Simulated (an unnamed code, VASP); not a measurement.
**B in VASP and in the unnamed code**

```
B
1.0
     1.46787   -2.67589    0.00000
     1.46787    2.67589    0.00000
     0.00000    0.00000    3.30724
B
4
Direct
  0.09266 0.90734 0.75000
  0.59266 0.40734 0.25000
  0.90734 0.09266 0.25000
  0.40734 0.59266 0.75000
```

Alike in both runs: functional LDA; k mesh 8 × 8 × 4; occupations gaussian, width 0.1 eV; no spin polarisation.

The unnamed code relaxed the structure, and its values are those at the end. VASP's run is a single point on that final structure, the one shown.

|  | VASP | unnamed code |
| --- | --- | --- |
| version | VASP 6.6.1 | unnamed code |
| potentials or method | VASP PAW LDA potentials, release 64 (B) | scalar-relativistic, plane waves, PAW |
| plane-wave cutoff (eV) | 520 | 420 |
| valence electrons in the cell | 12 | 12 |

|  | VASP | unnamed code | unnamed code less VASP |
| --- | --- | --- | --- |
| gap on the k mesh at the Fermi level (eV) | none | none | - |
| pressure (GPa) | 0.3 | 0.0 | -0.28 |
| rms of the force components (eV/Å) | 0.005 | 0.000 | -0.0047 |

LDA's correlation is that of Perdew and Zunger in VASP and of Perdew and Wang (1992) in the unnamed code. A gap of «none» marks a metal or a gap that the smearing closes. The unnamed code's warnings: structure snapped to symmetry.

The k mesh is coarse, so the values compare programs but aren't converged.

How long it took:

|  | VASP | unnamed code |
| --- | --- | --- |
| wall time | not given | 58 s |
| run on | 1 core | 1 thread |
| processor | Intel Xeon 6975P-C (Granite Rapids) | Intel Xeon at 2.5 GHz (Skylake/Cascade Lake) |
| launch command | `mpirun -np 1 vasp_std > vasp.out` | `dft run input.yaml --threads 1 --pin off --max-ram 2560MiB --backend cpu --events-out ev --progress --plain --runs-dir out` |

Each time is that of a single run on a host shared with other jobs, which can slow it. The unnamed code's time covers its whole relaxation, of 20 steps. The unnamed code was a development build. These times show the scale of the cost.
